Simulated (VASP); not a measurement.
**TiO2: single point with PBE**

The system is TiO2.

```xyz
6
Lattice="4.5940 0.0000 0.0000 0.0000 4.5940 0.0000 0.0000 0.0000 2.9590" Properties=species:S:1:pos:R:3 pbc="T T T"
Ti    0.0000    0.0000    0.0000
Ti    2.2970    2.2970    1.4795
O     1.4058    1.4058    0.0000
O     0.8912    3.7028    1.4795
O     3.1882    3.1882    0.0000
O     3.7028    0.8912    1.4795
```

```json
{"Program": "VASP 6.6.1", "Task": "single point", "Functional": "PBE", "Potentials or basis": "VASP PAW PBE potentials, release 64 (Ti_sv, O)", "Cutoff": "520 eV", "k mesh": "4 × 4 × 6", "Occupations": "fermi-dirac, width 0.05 eV", "Spin": "collinear spin", "Starting moments": "[1.0, 1.0, 0.0, 0.0, 0.0, 0.0] μB"}
```

```yaml
Pressure: 6.1 GPa
Largest_force: 0.263 eV/Å
Band_gap_on_the_k_mesh: 1.91 eV
Net_moment: 0.00 μB per cell
Valence_electrons_inside_the_program's_atomic_spheres: Ti 10.24; O 5.08
```

Forces in eV/Å, atoms in the order of the input:
```
Ti   0.000  0.000  0.000
Ti   0.000  0.000  0.000
O   -0.186 -0.186  0.000
O    0.186 -0.186  0.000
O    0.186  0.186  0.000
O   -0.186  0.186  0.000
```

Stress tensor (GPa, compression positive):
```
6.27 0.00 0.00
0.00 6.27 0.00
0.00 0.00 5.83
```

Levels at points of the mesh, in eV from the valence-band top:
Spin up:
```
           k point  band 20  band 21  band 22  band 23  band 24  band 25  band 26  band 27  band 28  band 29
(0.00, 0.00, 0.00)    -1.96    -0.69    -0.42    -0.42     0.00     1.91     2.24     2.45     2.52     2.52
(0.50, 0.00, 0.00)    -2.99    -1.61    -1.61    -0.74    -0.74     2.59     2.59     3.02     3.02     3.59
(0.50, 0.50, 0.00)    -2.16    -1.29    -1.29    -1.01    -1.01     1.96     1.96     2.54     2.54     3.85
(0.00, 0.00, 0.50)    -2.71    -2.33    -2.33    -1.41    -1.41     2.96     2.96     3.17     3.17     3.71
(0.50, 0.00, 0.50)    -2.36    -2.04    -2.04    -1.02    -1.02     1.93     1.93     3.20     3.20     3.94
(0.50, 0.50, 0.50)    -2.68    -1.25    -1.25    -0.67    -0.67     2.59     2.59     3.22     3.22     3.26
```
Spin down:
```tsv
k point	band 22	band 23	band 24	band 25	band 26	band 27
(0.00, 0.00, 0.00)	-0.42	-0.42	0.00	1.91	2.24	2.45
(0.50, 0.00, 0.00)	-1.61	-0.74	-0.74	2.59	2.59	3.02
(0.50, 0.50, 0.00)	-1.29	-1.01	-1.01	1.96	1.96	2.54
(0.00, 0.00, 0.50)	-2.33	-1.41	-1.41	2.96	2.96	3.17
(0.50, 0.00, 0.50)	-2.04	-1.02	-1.02	1.93	1.93	3.20
(0.50, 0.50, 0.50)	-1.25	-0.67	-0.67	2.59	2.59	3.22
```

It took 46 s on 1 thread of Intel(R) Xeon(R) 6975P-C (Granite Rapids), with other jobs on the host, peak memory 0.24 GiB.

Caveat: the cell stands under pressure. Expect the measured gap to be larger: semilocal functionals such as PBE lack the derivative discontinuity.
